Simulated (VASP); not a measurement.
# TePb (Fm-3m) in VASP: single point with PBE

Aim: the single point of TePb with PBE.

Program: VASP 6.6.1. These are calculated values, not measurements. Logs are shortened: lines on timing, memory, paths and dates and some standing lists are left out, and cuts for length are marked.

**1. The cell of the first run**

The structure is cubic, space group Fm-3m (No. 225). Conventional cell: a = 6.570 Å, b = 6.570 Å, c = 6.570 Å, α = 90.00°, β = 90.00°, γ = 90.00°. Within 4.3 Å of Pb (site symmetry m-3m) lie 6 Te at 3.28 Å. Te (site symmetry m-3m) has 6 Pb at 3.28 Å within 4.3 Å.

**2. Single point, PBE**

INCAR reads:

```
PREC     = Accurate       # precision mode
ENCUT    = 500            # plane-wave cutoff, eV
EDIFF    = 1E-6           # SCF threshold, eV
ISMEAR   = 0              # smearing method
SIGMA    = 0.02           # smearing width, eV
LREAL    = F              # projectors in reciprocal space
LASPH    = T              # aspherical terms in the spheres
NELM     = 120            # most SCF steps
ALGO     = Normal         # electronic algorithm
ISIF     = 2              # what is computed and relaxed
LWAVE    = F              # write WAVECAR
LCHARG   = F              # write CHGCAR
GGA      = PE             # functional
NBANDS   = 17             # bands
GGA_COMPAT= F
```

KPOINTS reads:

```
Automatic mesh
0
Gamma
  8 8 8
```

POSCAR reads:

```
TePb
1.0
    0.0000000000      3.2849854551      3.2849854551
    3.2849854551      0.0000000000      3.2849854551
    3.2849854551      3.2849854551      0.0000000000
Pb Te
1 1
Direct
    0.0000000000      0.0000000000      0.0000000000
    0.5000000000      0.5000000000      0.5000000000
```

Potentials or basis: VASP PAW PBE potentials, release 64 (Pb_d, Te).

Started as:

```
> cat potpaw_PBE.64/Pb_d/POTCAR potpaw_PBE.64/Te/POTCAR > POTCAR
> mpirun -np 1 vasp_std > vasp.out
```

OUTCAR:

```text
PREC = Accurate
   ENCUT = 500
   EDIFF = 1E-6
   ISMEAR = 0
   LREAL = F
   LASPH = T
   NELM = 120
   ISIF = 2
   GGA = PE

 ion  position               nearest neighbor table
   1  0.000  0.000  0.000-   2 3.28   2 3.28   2 3.28   2 3.28   2 3.28   2 3.28
   2  0.500  0.500  0.500-   1 3.28   1 3.28   1 3.28   1 3.28   1 3.28   1 3.28

  LATTYP: Found a face centered cubic cell.
 ALAT       =     6.5699709102

  Lattice vectors:

 A1 = (   0.0000000000,   3.2849854551,   3.2849854551)
 A2 = (   3.2849854551,   0.0000000000,   3.2849854551)
 A3 = (   3.2849854551,   3.2849854551,   0.0000000000)

Analysis of symmetry for initial positions (statically):
=====================================================================
 Subroutine PRICEL returns:
 Original cell was already a primitive cell.

 Routine SETGRP: Setting up the symmetry group for a
 face centered cubic supercell.

 Subroutine GETGRP returns: Found 48 space group operations
 (whereof 48 operations were pure point group operations)
 out of a pool of 48 trial point group operations.

The static configuration has the point symmetry O_h .

Analysis of symmetry for dynamics (positions and initial velocities):
=====================================================================
 Subroutine PRICEL returns:
 Original cell was already a primitive cell.

 Routine SETGRP: Setting up the symmetry group for a
 face centered cubic supercell.

 Subroutine GETGRP returns: Found 48 space group operations
 (whereof 48 operations were pure point group operations)
 out of a pool of 48 trial point group operations.

The dynamic configuration has the point symmetry O_h .

 Subroutine INISYM returns: Found 48 space group operations
 (whereof 48 operations are pure point group operations),
 and found     1 'primitive' translations

----------------------------------------------------------------------------------------

                                     Primitive cell

  volume of cell :      70.8974

  direct lattice vectors                    reciprocal lattice vectors
     0.000000000  3.284985455  3.284985455    -0.152207675  0.152207675  0.152207675
     3.284985455  0.000000000  3.284985455     0.152207675 -0.152207675  0.152207675
     3.284985455  3.284985455  0.000000000     0.152207675  0.152207675 -0.152207675

  length of vectors
     4.645670983  4.645670983  4.645670983     0.263631427  0.263631427  0.263631427

  position of ions in fractional coordinates (direct lattice)
     0.000000000  0.000000000  0.000000000
     0.500000000  0.500000000  0.500000000

  ion indices of the primitive-cell ions
   primitive index   ion index
                 1           1
                 2           2

----------------------------------------------------------------------------------------

 KPOINTS: Automatic mesh

Automatic generation of k-mesh.
 Grid dimensions read from file:
 generate k-points for:    8    8    8

 Generating k-lattice:

  Cartesian coordinates                     Fractional coordinates (reciprocal lattice)
    -0.019025959  0.019025959  0.019025959     0.125000000  0.000000000  0.000000000
     0.019025959 -0.019025959  0.019025959     0.000000000  0.125000000  0.000000000
     0.019025959  0.019025959 -0.019025959     0.000000000  0.000000000  0.125000000

  Length of vectors
     0.032953928  0.032953928  0.032953928

  Shift w.r.t. Gamma in fractional coordinates (k-lattice)
     0.000000000  0.000000000  0.000000000

 Subroutine IBZKPT returns following result:
 ===========================================

 Found     29 irreducible k-points:

 Following reciprocal coordinates:
            Coordinates               Weight
  0.000000  0.000000  0.000000      1.000000
  0.125000  0.000000  0.000000      8.000000
  0.250000  0.000000  0.000000      8.000000
  0.375000  0.000000  0.000000      8.000000
  0.500000  0.000000  0.000000      4.000000
  0.125000  0.125000  0.000000      6.000000
[... 16 lines left out ...]
  0.500000  0.250000  0.125000     48.000000
 -0.375000  0.250000  0.125000     24.000000
 [... further k-points ...]
   k-points           NKPTS =     29   k-points in BZ     NKDIM =     29   number of bands    NBANDS=     17
   number of dos      NEDOS =    301   number of ions     NIONS =      2
   total plane-waves  NPLWV =  46656
   dimension x,y,z NGX =    36 NGY =   36 NGZ =   36
   dimension x,y,z NGXF=    72 NGYF=   72 NGZF=   72
   ions per type =               1   1
   NGX,Y,Z   is equivalent  to a cutoff of  12.88, 12.88, 12.88 a.u.
   NGXF,Y,Z  is equivalent  to a cutoff of  25.77, 25.77, 25.77 a.u.
 SYSTEM =  unknown system
   PREC   = accura    normal or accurate (medium, high low for compatibility)
   ISTART =      0    job   : 0-new  1-cont  2-samecut
   ICHARG =      2    charge: 1-file 2-atom 10-const
   ISPIN  =      1    spin polarized calculation?
   LNONCOLLINEAR =      F non collinear calculations
   LSORBIT =      F    spin-orbit coupling
   LASPH  =      T    aspherical Exc in radial PAW
   ENCUT  =  500.0 eV  36.75 Ry    6.06 a.u.   8.47  8.47  8.47*2*pi/ulx,y,z
   NELM   =    120;   NELMIN=  2; NELMDL= -5     # of ELM steps
   EDIFF  = 0.1E-05   stopping-criterion for ELM
   LREAL  =      F    real-space projection
   EDIFFG = 0.1E-04   stopping-criterion for IOM
   NSW    =      0    number of steps for IOM
   IBRION =     -1    ionic relax: 0-MD 1-quasi-New 2-CG
   NFREE  =      0    steps in history (QN), initial steepest desc. (CG)
   ISIF   =      2    stress and relaxation
   ISYM   =      2    0-nonsym 1-usesym 2-fastsym
   POTIM  = 0.5000    time-step for ionic-motion
   TEBEG  =    0.0;   TEEND  =   0.0 temperature during run
   PSTRESS=    0.0 pullay stress
   NELECT =      20.0000    total number of electrons
   NUPDOWN=      -1.0000    fix difference up-down
   EMIN   =  10.00;   EMAX   =-10.00  energy-range for DOS
   EFERMI =   0.00;   METHOD = LEGACY
   ISMEAR =     0;   SIGMA  =   0.02  broadening in eV -4-tet -1-fermi 0-gaus
   EFERMI_NEDOS =   21; number of points for ismear=-14 and -15
   IALGO  =     38    algorithm
   IMIX   =      4    mixing-type and parameters
     AMIX     =   0.40;   BMIX     =  1.00
     AMIX_MAG =   1.60;   BMIX_MAG =  1.00
  volume/ion in A,a.u.               =      35.45       239.22
  Fermi-wavevector in a.u.,A,eV,Ry     =   1.073680  2.028960 15.684632  1.152788
  Thomas-Fermi vector in A             =   2.209486
   LORBIT       =      0    0 simple, 1 ext, 2 COOP (PROOUT), +10 PAW based schemes
   GGA     = PE    functional components
   LHFCALC =     F    Hartree Fock is set to
   AEXX    =    0.0000 exact exchange contribution
   IVDW    =     0    specifies the selected vdW correction
   LEPSILON=     F    determine dielectric tensor
   LRPA    =     F    only Hartree local field effects (RPA)
 non-spin polarized calculation
 Gauss-broadening in eV      SIGMA  =   0.02
  energy-cutoff  :      500.00
  volume of cell :       70.90
 maximum number of plane-waves:      1826
 NGX is ok and might be reduce to    36

 number of electron      19.9999999 magnetization

 Free energy of the ion-electron system (eV)
  ---------------------------------------------------
  ext. energy  EPLUGINS =         0.00000000
  ---------------------------------------------------
  free energy    TOTEN  =        -7.52302209 eV

  energy without entropy =       -7.52302209  energy(sigma->0) =       -7.52302209

 E-fermi :   5.0847     XC(G=0):  -9.0782

 val. band max:        4.9908778435   @ k =   0.5000   0.0000   0.0000
 cond. band min:       5.8239194411   @ k =   0.5000   0.0000   0.0000
 fundamental gap:      0.8330415976
 Fermi energy:         5.0847122132

 k-point     1 :       0.0000    0.0000    0.0000
  band No.  band energies     occupation
      1     -11.6505      2.00000
      2     -11.6505      2.00000
      3     -11.6449      2.00000
      4     -11.6449      2.00000
      5     -11.6449      2.00000
      6      -6.6207      2.00000
[... 9 lines left out ...]
     16      10.9065      0.00000
     17      12.4005      0.00000

 k-point     2 :       0.1250    0.0000    0.0000
  band No.  band energies     occupation
      1     -11.6519      2.00000
      2     -11.6519      2.00000
      3     -11.6445      2.00000
      4     -11.6431      2.00000
      5     -11.6431      2.00000
      6      -6.4961      2.00000
[... 9 lines left out ...]
     16      11.1874      0.00000
     17      13.3255      0.00000

 k-point     3 :       0.2500    0.0000    0.0000
  band No.  band energies     occupation
      1     -11.6561      2.00000
      2     -11.6561      2.00000
      3     -11.6437      2.00000
      4     -11.6380      2.00000
      5     -11.6380      2.00000
      6      -6.1394      2.00000
[... 9 lines left out ...]
     16      11.9582      0.00000
     17      15.0730      0.00000

 k-point     4 :       0.3750    0.0000    0.0000
  band No.  band energies     occupation
      1     -11.6604      2.00000
      2     -11.6604      2.00000
      3     -11.6429      2.00000
      4     -11.6328      2.00000
      5     -11.6328      2.00000
      6      -5.6332      2.00000
[... 9 lines left out ...]
     16      13.1411      0.00000
     17      15.4970      0.00000
[... 343 lines left out ...]
      1     -11.6671      2.00000
      2     -11.6513      2.00000
      3     -11.6457      2.00000
      4     -11.6350      2.00000
      5     -11.6337      2.00000
      6      -5.8497      2.00000
[... 9 lines left out ...]
     16      13.5752      0.00000
     17      13.9727      0.00000

 k-point    23 :       0.5000    0.2500    0.1250
  band No.  band energies     occupation
      1     -11.6712      2.00000
      2     -11.6546      2.00000
      3     -11.6426      2.00000
      4     -11.6336      2.00000
      5     -11.6304      2.00000
      6      -5.4068      2.00000
[... 9 lines left out ...]
     16      13.8962      0.00000
     17      14.9252      0.00000

 k-point    24 :      -0.3750    0.2500    0.1250
  band No.  band energies     occupation
      1     -11.6725      2.00000
      2     -11.6564      2.00000
      3     -11.6396      2.00000
      4     -11.6351      2.00000
      5     -11.6287      2.00000
      6      -5.1498      2.00000
[... 9 lines left out ...]
     16      14.7751      0.00000
     17      15.0527      0.00000

 [... further k-points ...]

------------------------ aborting loop because EDIFF is reached ----------------------------------------

  FORCE on cell =-STRESS in cart. coord.  units (eV):
  Direction    XX          YY          ZZ          XY          YZ          ZX
  --------------------------------------------------------------------------------------
  -------------------------------------------------------------------------------------
  Total       -0.0271598     -0.0271598     -0.0271598      0.0000000     -0.0000000      0.0000000
  in kB       -0.6137718     -0.6137718     -0.6137718      0.0000000     -0.0000000      0.0000000
  external PRESSURE =      -0.6137718 kB  Pullay stress =       0.0000000 kB

 VOLUME and BASIS-vectors are now :
 -----------------------------------------------------------------------------
  energy-cutoff  :      500.00
  volume of cell :       70.90
      direct lattice vectors                 reciprocal lattice vectors
     0.000000000  3.284985455  3.284985455    -0.152207675  0.152207675  0.152207675
     3.284985455  0.000000000  3.284985455     0.152207675 -0.152207675  0.152207675
     3.284985455  3.284985455  0.000000000     0.152207675  0.152207675 -0.152207675

 POSITION                                       TOTAL-FORCE (eV/Angst)
 -----------------------------------------------------------------------------------
      0.00000      0.00000      0.00000        -0.000000     -0.000000     -0.000000
      3.28499      3.28499      3.28499         0.000000      0.000000      0.000000
 -----------------------------------------------------------------------------------
    total drift:                               -0.000000      0.000000      0.000000

  FREE ENERGIE OF THE ION-ELECTRON SYSTEM (eV)
  ---------------------------------------------------
  free  energy   TOTEN  =        -7.5230220867 eV

  energy  without entropy=       -7.5230220867  energy(sigma->0) =       -7.52302209
```

It took 30 s on 1 thread of Intel Xeon (Emerald Rapids), shared host; peak memory 0.22 GiB.

Results:

```yaml
Free_energy: -7.5230 eV
Pressure: -0.1 GPa
Band_gap_on_the_k_mesh: 0.83 eV
```

Levels at points of the mesh, in eV from the valence-band top:
```tsv
k point	band 8	band 9	band 10	band 11	band 12	band 13
(0.00, 0.00, 0.00)	-1.15	-1.15	-1.15	4.03	4.03	4.03
(0.50, 0.00, 0.00)	-0.73	-0.73	0.00	0.83	1.40	1.40
(0.50, 0.50, 0.00)	-4.11	-2.51	-2.51	3.51	5.30	5.30
```

Caveat: spin-orbit coupling is left out, which moves the levels of the heavy elements. A k mesh can miss the band edges.
